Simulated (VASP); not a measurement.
# SnGe5 (P3m1) in VASP: settings compared, part 2 of 2

VASP 6.6.1.

### 4 Relaxation of cell and atoms, PBE

This run uses another cell than the first one, of 23.01 Å³/atom.

File INCAR:

```
SYSTEM = SnGe5
ALGO = Normal
EDIFF = 1E-6
EDIFFG = -0.005
ENCUT = 600
GGA = PE
IBRION = 2
ISIF = 3
ISMEAR = -1
LASPH = .True.
LCHARG = .False.
LREAL = .False.
LWAVE = .False.
NELM = 60
NSW = 80
PREC = Accurate
SIGMA = 0.02
```

File KPOINTS:

```
k-points
0
Gamma
  6 6 2
  0 0 0
```

File POSCAR:

```
SnGe5
1.0
    4.0226064887      0.0000000000      0.0000000000
   -2.0113032444      3.4836794086      0.0000000000
    0.0000000000      0.0000000000      9.8533333333
Ge Sn
5 1
Direct
    0.0000000000      0.0000000000      0.0000000000
    0.6666666667      0.3333333333      0.6666666667
    0.3333333333      0.6666666667      0.3333333333
    0.6666666667      0.3333333333      0.9166666667
    0.3333333333      0.6666666667      0.5833333333
    0.0000000000      0.0000000000      0.2500000000
```

Potentials or basis: VASP PAW PBE potentials, release 64 (Ge_d, Sn_d).

On the command line:

```
cat potpaw_PBE.64/Ge_d/POTCAR potpaw_PBE.64/Sn_d/POTCAR > POTCAR
mpirun -np 1 vasp_std > vasp.out
```

OUTCAR:

```text
SYSTEM = SnGe5
   EDIFF = 1E-6
   EDIFFG = -0.005
   ENCUT = 600
   GGA = PE
   IBRION = 2
   ISIF = 3
   ISMEAR = -1
   LASPH = .True.
   LREAL = .False.
   NELM = 60
   NSW = 80
   PREC = Accurate

 ion  position               nearest neighbor table
   1  0.000  0.000  0.000-   4 2.46   4 2.46   4 2.46   6 2.46
   2  0.667  0.333  0.667-   5 2.46   5 2.46   4 2.46   5 2.46
   3  0.333  0.667  0.333-   6 2.46   6 2.46   6 2.46   5 2.46
   4  0.667  0.333  0.917-   1 2.46   1 2.46   1 2.46   2 2.46
   5  0.333  0.667  0.583-   2 2.46   2 2.46   3 2.46   2 2.46
   6  0.000  0.000  0.250-   3 2.46   3 2.46   3 2.46   1 2.46

  LATTYP: Found a hexagonal cell.
 ALAT       =     4.0226064887
 C/A-ratio  =     2.4494897428

  Lattice vectors:

 A1 = (   4.0226064887,   0.0000000000,   0.0000000000)
 A2 = (  -2.0113032444,   3.4836794086,   0.0000000000)
 A3 = (   0.0000000000,   0.0000000000,   9.8533333333)

Analysis of symmetry for initial positions (statically):
=====================================================================
 Subroutine PRICEL returns:
 Original cell was already a primitive cell.

 Routine SETGRP: Setting up the symmetry group for a
 hexagonal supercell.

 Subroutine GETGRP returns: Found  6 space group operations
 (whereof  6 operations were pure point group operations)
 out of a pool of 24 trial point group operations.

The static configuration has the point symmetry C_3v.

Analysis of symmetry for dynamics (positions and initial velocities):
=====================================================================
 Subroutine PRICEL returns:
 Original cell was already a primitive cell.

 Routine SETGRP: Setting up the symmetry group for a
 hexagonal supercell.

 Subroutine GETGRP returns: Found  6 space group operations
 (whereof  6 operations were pure point group operations)
 out of a pool of 24 trial point group operations.

The dynamic configuration has the point symmetry C_3v.

 Subroutine INISYM returns: Found  6 space group operations
 (whereof  6 operations are pure point group operations),
 and found     1 'primitive' translations

----------------------------------------------------------------------------------------

                                     Primitive cell

  volume of cell :     138.0794

  direct lattice vectors                    reciprocal lattice vectors
     4.022606489  0.000000000  0.000000000     0.248595035  0.143526410  0.000000000
    -2.011303244  3.483679409  0.000000000     0.000000000  0.287052821  0.000000000
     0.000000000  0.000000000  9.853333333     0.000000000  0.000000000  0.101488498

  length of vectors
     4.022606489  4.022606489  9.853333333     0.287052821  0.287052821  0.101488498

  position of ions in fractional coordinates (direct lattice)
     0.000000000  0.000000000  0.000000000
     0.666666667  0.333333333  0.666666667
     0.333333333  0.666666667  0.333333333
     0.666666667  0.333333333  0.916666667
     0.333333333  0.666666667  0.583333333
     0.000000000  0.000000000  0.250000000

  ion indices of the primitive-cell ions
   primitive index   ion index
                 1           1
                 2           2
                 3           3
                 4           4
                 5           5
                 6           6

----------------------------------------------------------------------------------------
[... 27 lines left out ...]
  0.000000  0.000000  0.000000      1.000000
  0.166667  0.000000  0.000000      6.000000
  0.333333  0.000000  0.000000      6.000000
  0.500000  0.000000  0.000000      3.000000
  0.166667  0.166667  0.000000      6.000000
  0.333333  0.166667  0.000000     12.000000
  0.333333  0.333333  0.000000      2.000000
  0.000000  0.000000  0.500000      1.000000
  0.166667  0.000000  0.500000      6.000000
  0.333333  0.000000  0.500000      6.000000
  0.500000  0.000000  0.500000      3.000000
  0.166667  0.166667  0.500000      6.000000
  0.333333  0.166667  0.500000     12.000000
  0.333333  0.333333  0.500000      2.000000
   k-points           NKPTS =     14   k-points in BZ     NKDIM =     14   number of bands    NBANDS=     50
   number of dos      NEDOS =    301   number of ions     NIONS =      6
   total plane-waves  NPLWV =  81920
   dimension x,y,z NGX =    32 NGY =   32 NGZ =   80
   dimension x,y,z NGXF=    64 NGYF=   64 NGZF=  160
   ions per type =               5   1
   NGX,Y,Z   is equivalent  to a cutoff of  13.22, 13.22, 13.50 a.u.
   NGXF,Y,Z  is equivalent  to a cutoff of  26.45, 26.45, 27.00 a.u.
 SYSTEM =  SnGe5
   PREC   = accura    normal or accurate (medium, high low for compatibility)
   ISTART =      0    job   : 0-new  1-cont  2-samecut
   ICHARG =      2    charge: 1-file 2-atom 10-const
   ISPIN  =      1    spin polarized calculation?
   LNONCOLLINEAR =      F non collinear calculations
   LSORBIT =      F    spin-orbit coupling
   LASPH  =      T    aspherical Exc in radial PAW
   ENCUT  =  600.0 eV  44.10 Ry    6.64 a.u.   8.03  8.03 19.68*2*pi/ulx,y,z
   NELM   =     60;   NELMIN=  2; NELMDL= -5     # of ELM steps
   EDIFF  = 0.1E-05   stopping-criterion for ELM
   LREAL  =      F    real-space projection
   EDIFFG = -.5E-02   stopping-criterion for IOM
   NSW    =     80    number of steps for IOM
   IBRION =      2    ionic relax: 0-MD 1-quasi-New 2-CG
   NFREE  =      1    steps in history (QN), initial steepest desc. (CG)
   ISIF   =      3    stress and relaxation
   ISYM   =      2    0-nonsym 1-usesym 2-fastsym
   POTIM  = 0.5000    time-step for ionic-motion
   TEBEG  =    0.0;   TEEND  =   0.0 temperature during run
   PSTRESS=    0.0 pullay stress
   NELECT =      84.0000    total number of electrons
   NUPDOWN=      -1.0000    fix difference up-down
   EMIN   =  10.00;   EMAX   =-10.00  energy-range for DOS
   EFERMI =   0.00;   METHOD = LEGACY
   ISMEAR =    -1;   SIGMA  =   0.02  broadening in eV -4-tet -1-fermi 0-gaus
   EFERMI_NEDOS =   21; number of points for ismear=-14 and -15
   IALGO  =     38    algorithm
   IMIX   =      4    mixing-type and parameters
     AMIX     =   0.40;   BMIX     =  1.00
     AMIX_MAG =   1.60;   BMIX_MAG =  1.00
  volume/ion in A,a.u.               =      23.01       155.30
  Fermi-wavevector in a.u.,A,eV,Ry     =   1.387155  2.621343 26.180313  1.924199
  Thomas-Fermi vector in A             =   2.511403
   LORBIT       =      0    0 simple, 1 ext, 2 COOP (PROOUT), +10 PAW based schemes
   GGA     = PE    functional components
   LHFCALC =     F    Hartree Fock is set to
   AEXX    =    0.0000 exact exchange contribution
   IVDW    =     0    specifies the selected vdW correction
   LEPSILON=     F    determine dielectric tensor
   LRPA    =     F    only Hartree local field effects (RPA)
 conjugate gradient relaxation of ions
 non-spin polarized calculation
  energy-cutoff  :      600.00
  volume of cell :      138.08
 maximum number of plane-waves:      4666
   NGX = 17   NGY = 17   NGZ = 39

--------------------------------------- Ionic step        1  -------------------------------------------

 number of electron      83.9999989 magnetization

 Free energy of the ion-electron system (eV)
  ---------------------------------------------------
  ext. energy  EPLUGINS =         0.00000000
  ---------------------------------------------------
  free energy    TOTEN  =       -25.51246248 eV

  energy without entropy =      -25.51138511  energy(sigma->0) =      -25.51192379

 E-fermi :   5.8746     XC(G=0):  -9.9998

 val. band max:        5.8617550990   @ k =   0.0000   0.0000   0.0000
 cond. band min:       5.9956398487   @ k =   0.0000   0.0000   0.5000
 fundamental gap:      0.1338847497
 Fermi energy:         5.8745956680

 k-point     1 :       0.0000    0.0000    0.0000
  band No.  band energies     occupation
      1     -19.0793      2.00000
      2     -19.0793      2.00000
      3     -19.0456      2.00000
      4     -19.0456      2.00000
      5     -19.0430      2.00000
      6     -19.0344      2.00000
[... 844 lines left out ...]
  FREE ENERGIE OF THE ION-ELECTRON SYSTEM (eV)
  ---------------------------------------------------
  free  energy   TOTEN  =       -26.1051921933 eV

  energy  without entropy=      -26.1043682322  energy(sigma->0) =      -26.10478021

[... ionic steps 4 to 20 ...]

--------------------------------------- Ionic step       21  -------------------------------------------

 number of electron      84.0000022 magnetization

------------------------ aborting loop because EDIFF is reached ----------------------------------------
[... 75 lines left out ...]
--------------------------------------- Ionic step       23  -------------------------------------------

 number of electron      84.0000022 magnetization

 Free energy of the ion-electron system (eV)
  ---------------------------------------------------
  ext. energy  EPLUGINS =         0.00000000
  ---------------------------------------------------
  free energy    TOTEN  =       -26.17241101 eV

  energy without entropy =      -26.17123098  energy(sigma->0) =      -26.17182100

 E-fermi :   4.4877     XC(G=0):  -9.4359

 val. band max:        4.4589165988   @ k =   0.0000   0.0000   0.5000
 cond. band min:       4.5262054851   @ k =   0.5000   0.0000   0.5000
 fundamental gap:      0.0672888864
 Fermi energy:         4.4877406074

 k-point     1 :       0.0000    0.0000    0.0000
  band No.  band energies     occupation
      1     -20.2013      2.00000
      2     -20.2013      2.00000
      3     -20.1936      2.00000
      4     -20.1936      2.00000
      5     -20.1935      2.00000
      6     -20.1562      2.00000
[... 764 lines left out ...]
  FREE ENERGIE OF THE ION-ELECTRON SYSTEM (eV)
  ---------------------------------------------------
  free  energy   TOTEN  =       -26.1724110078 eV

  energy  without entropy=      -26.1712309842  energy(sigma->0) =      -26.17182100

 reached required accuracy - stopping structural energy minimisation
```

Run time: 21 min. Hardware: 1 thread of Oxide Virtual Turin-like, shared host; peak memory 0.3 GiB.

What came out:

- Free energy: -26.1724 eV
- Relaxed volume: 26.00 Å³/atom
- Relaxed cell: a = 4.199 Å, b = 4.199 Å, c = 10.215 Å, α = 90.00°, β = 90.00°, γ = 120.00°
- Space group after relaxing (to 0.1 Å): P3m1 (No. 156)
- Energy gained by relaxing: 110.0 meV/atom
- Ionic steps: 23
- Pressure after relaxing: 0.0 GPa
- Largest force after relaxing: 0.005 eV/Å
- Band gap on the k mesh: zero (bands 42 and 43 overlap by 0.20 eV)

Forces in eV/Å, atoms in the order of the input:
```
Ge   0.000  0.000 -0.002
Ge   0.000  0.000  0.000
Ge   0.000  0.000  0.004
Ge   0.000  0.000  0.004
Ge   0.000  0.000 -0.005
Sn   0.000  0.000 -0.001
```

Step by step:
```
step  energy change (eV)  largest force (eV/Å)  pressure (GPa)  volume (Å³)
   1              0.0000                1.5955            9.33       138.08
   2             -0.5189                0.3546           -2.82       166.62
   3             -0.5927                0.5523           -0.44       158.03
   4             -0.6258                0.3497           -0.23       157.14
   5             -0.6491                0.3574            0.12       155.74
   6             -0.6494                0.3618            0.14       155.55
   7             -0.6578                0.1649            0.12       155.77
   8             -0.6579                0.1693            0.08       155.74
   9             -0.6598                0.0230           -0.03       156.18
  10             -0.6598                0.0220            0.02       156.12
  11             -0.6598                0.0206           -0.11       156.13
  12             -0.6598                0.0339            0.01       155.72
  13             -0.6598                0.0205            0.09       155.80
  14             -0.6599                0.0154            0.08       155.91
  15             -0.6599                0.0182            0.04       156.02
  16             -0.6600                0.0119           -0.02       156.05
  17             -0.6599                0.0100           -0.06       156.07
  18             -0.6599                0.0130            0.02       156.06
  19             -0.6599                0.0096           -0.05       156.06
  20             -0.6599                0.0069            0.02       155.88
  21             -0.6599                0.0085            0.02       156.01
  22             -0.6599                0.0086           -0.04       156.02
  23             -0.6599                0.0049            0.02       156.02
```

Final structure:
```
Ge Sn
1.0
     4.19945    0.00000    0.00000
    -2.09973    3.63683    0.00000
     0.00000    0.00000   10.21530
Ge Sn
5 1
Cartesian
  0.0000 0.0000 10.0756
  2.0997 1.2123 6.8013
  0.0000 2.4246 3.5436
  2.0997 1.2123 9.3046
  0.0000 2.4246 6.0344
  0.0000 0.0000 2.5478
```

Levels at points of the mesh, in eV from the Fermi level:
```tsv
k point	band 39	band 40	band 41	band 42	band 43	band 44	band 45	band 46
(0.00, 0.00, 0.00)	-0.84	-0.84	-0.31	0.17	0.24	0.24	0.87	2.54
(0.50, 0.00, 0.00)	-2.67	-2.56	-1.81	-1.42	0.79	0.97	1.33	1.84
(0.00, 0.00, 0.50)	-0.59	-0.59	-0.28	-0.03	-0.03	0.22	1.42	3.05
(0.50, 0.00, 0.50)	-2.59	-2.22	-1.12	-1.08	0.04	0.91	1.41	2.62
```

Caveat: semilocal functionals underestimate gaps, and a narrow one can read as zero; spin-orbit coupling is left out, which moves the levels of the heavy elements.

### 5 Overview

```csv
task,level,cell,cutoff (eV),gap on the mesh (eV),pressure (GPa)
single point,PBE,"a = 4.198, b = 4.198, c = 10.214 Å, angles 90.0, 90.0, 120.0°, 6 atoms, atomic positions A",520,none,0.0
single point,r2SCAN,"a = 4.139, b = 4.139, c = 10.073 Å, angles 90.0, 90.0, 120.0°, 6 atoms, atomic positions B",520,none,0.0
relaxation of cell and atoms,PBE,"relaxed from a = 4.023, b = 4.023, c = 9.853 Å, angles 90.0, 90.0, 120.0°, 6 atoms, atomic positions C",600,none,0.0
```

Alike in all rows: potentials or basis VASP PAW PBE potentials, release 64 (Ge_d, Sn_d); no spin polarisation; k mesh 6 × 6 × 2; smearing fermi-dirac 0.02 eV.

Caveats: semilocal functionals underestimate gaps, and a narrow one can read as zero; spin-orbit coupling is left out, which moves the levels of the heavy elements; the PAW data sets were made with another functional, which shifts forces and pressure a little (at least some runs).

Total energies depend on the potentials used, so only differences within one code and one set of settings carry meaning.

The gap in the log of VASP goes by the Fermi energy; the results here count the filled bands.